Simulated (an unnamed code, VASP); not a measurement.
## Two plane-wave programs on SrTe

```
CELL_PARAMETERS angstrom
0.00000 3.08431 3.08431
3.08431 0.00000 3.08431
3.08431 3.08431 0.00000
ATOMIC_POSITIONS crystal
Sr 0.50000 0.50000 0.50000
Te 0.00000 0.00000 0.00000
```

Alike in both runs: task relaxation of cell and atoms; functional PBEsol; k mesh 6 × 6 × 6; occupations gaussian, width 0.1 eV; no spin polarisation.

|  | VASP | unnamed code |
| --- | --- | --- |
| version | VASP 6.6.1 | unnamed code |
| potentials or method | VASP PAW PBE potentials, release 64 (Sr_sv, Te), cutoff 500 eV | scalar-relativistic, plane waves, PAW |
| valence electrons in the cell | 16 | 26 |

|  | VASP | unnamed code | unnamed code less VASP |
| --- | --- | --- | --- |
| gap on the k mesh at the Fermi level, each at its own relaxed structure (eV) | 1.54 | 1.56 | +0.021 |
| relaxed volume (Å³/atom) | 36.09 | 35.99 | -0.101 |
| relaxed cell length with the largest relative difference (Å) | 4.674 | 4.669 | -0.0044 |

VASP's potentials were made for PBE, not for PBEsol. VASP's potentials hold 16 valence electrons a cell and the unnamed code's 26, so a difference there can come from the potentials and not from the codes.

Neither program's run includes spin-orbit coupling. Noted on VASP's run: the volume moved by over 15 %.
